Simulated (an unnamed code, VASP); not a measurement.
PtSe2: VASP beside the unnamed code

Contents of INCAR:

```
ALGO = Normal ; DIPOL = 0.5 0.5 0.386
EDIFF = 1E-6 ; ENCUT = 400
GGA = PE ; GGA_COMPAT = F
IDIPOL = 3 ; ISIF = 2
ISMEAR = 0 ; IVDW = 12
LASPH = T ; LCHARG = F
LDIPOL = T ; LREAL = F
LWAVE = F ; NBANDS = 56
NELM = 120 ; NELMDL = -8
PREC = Accurate ; SIGMA = 0.1
```

Contents of KPOINTS:

```
k-points
0
Gamma
  3 3 1
```

Contents of POSCAR:

```
PtSe2
1.0
    7.5434048859      0.0000000000      0.0000000000
   -3.7717024429      6.5327802622      0.0000000000
    0.0000000000      0.0000000000     24.0527116738
Se Pt
8 4
Direct
    0.3333333333      0.1666666667      0.3326028312
    0.3333333333      0.6666666667      0.3326028312
    0.8333333333      0.1666666667      0.3326028312
    0.8333333333      0.6666666667      0.3326028312
    0.1667995904      0.3329978019      0.4397497222
    0.1683143052      0.8340857234      0.4396579365
    0.6648920470      0.3310336663      0.4394751909
    0.6650466039      0.8344320254      0.4392417138
   -0.0001708101     -0.0001499478      0.3863564723
   -0.0003381411      0.4998179462      0.3864710200
    0.4989271797     -0.0002498837      0.3855560629
    0.4997588543      0.4997069331      0.3862367665
```

Input for the unnamed code:

```yaml
crystal:
  lattice:
    - [7.5434048859, 0.0, 0.0]
    - [-3.7717024429, 6.5327802622, 0.0]
    - [0.0, 0.0, 24.0527116738]
  atoms:
    - { symbol: Se, position: [0.3333333333, 0.1666666667, 0.3326028312] }
    - { symbol: Se, position: [0.3333333333, 0.6666666667, 0.3326028312] }
    - { symbol: Se, position: [0.8333333333, 0.1666666667, 0.3326028312] }
    - { symbol: Se, position: [0.8333333333, 0.6666666667, 0.3326028312] }
    - { symbol: Pt, position: [-0.0001708101, -0.0001499478, 0.3863564723] }
    - { symbol: Pt, position: [-0.0003381411, 0.4998179462, 0.38647102] }
    - { symbol: Pt, position: [0.4989271797, -0.0002498837, 0.3855560629] }
    - { symbol: Pt, position: [0.4997588543, 0.4997069331, 0.3862367665] }
    - { symbol: Se, position: [0.1667995904, 0.3329978019, 0.4397497222] }
    - { symbol: Se, position: [0.1683143052, 0.8340857234, 0.4396579365] }
    - { symbol: Se, position: [0.664892047, 0.3310336663, 0.4394751909] }
    - { symbol: Se, position: [0.6650466039, 0.8344320254, 0.4392417138] }
basis:
  ecutwfc: 420
kpoints:
  mp_grid: { grid: [3, 3, 1] }
hamiltonian:
  xc: pbe
  dispersion: d3bj
scf:
  occupations: { method: gaussian, width: 0.1 }
output:
  forces: true
  eigenvalues: true
  write_density: true
  volumetric_format: npy
efield:
  axis: 3
  dipole_correction: true
  ramp_width: 0.04
```

Alike in both runs: task single point; functional PBE; dispersion D3(BJ); k mesh 3 × 3 × 1; occupations gaussian, width 0.1 eV; no spin polarisation.

|  | VASP | unnamed code |
| --- | --- | --- |
| version | VASP 6.6.1 | unnamed code |
| potentials or method | VASP PAW PBE potentials, release 64 (Se, Pt) | scalar-relativistic, plane waves, PAW |
| plane-wave cutoff (eV) | 400 | 420 |
| valence electrons in the cell | 88 | 200 |

```tsv
	VASP	unnamed code	unnamed code less VASP
gap on the k mesh at the Fermi level (eV)	1.63	1.64	+0.007
least direct gap on the mesh (eV)	1.74	1.75	+0.007
rms of the force components (eV/Å)	0.049	0.049	+0.0001
```

VASP's potentials hold 88 valence electrons a cell and the unnamed code's 200, so a difference there can come from the potentials and not from the codes.

Spin-orbit coupling is off throughout.

How long it took:

- unnamed code: 11 s of wall time on 4 threads of an Intel Xeon 6975P-C (Granite Rapids), started by `dft run input.yaml --threads 4 --pin off --max-ram 10240MiB --backend cpu --events-out ev --progress --plain --runs-dir out`.

Each run was timed once on a host shared with other jobs, which can slow it. A time includes anything else that the run computed. The unnamed code was a development build.
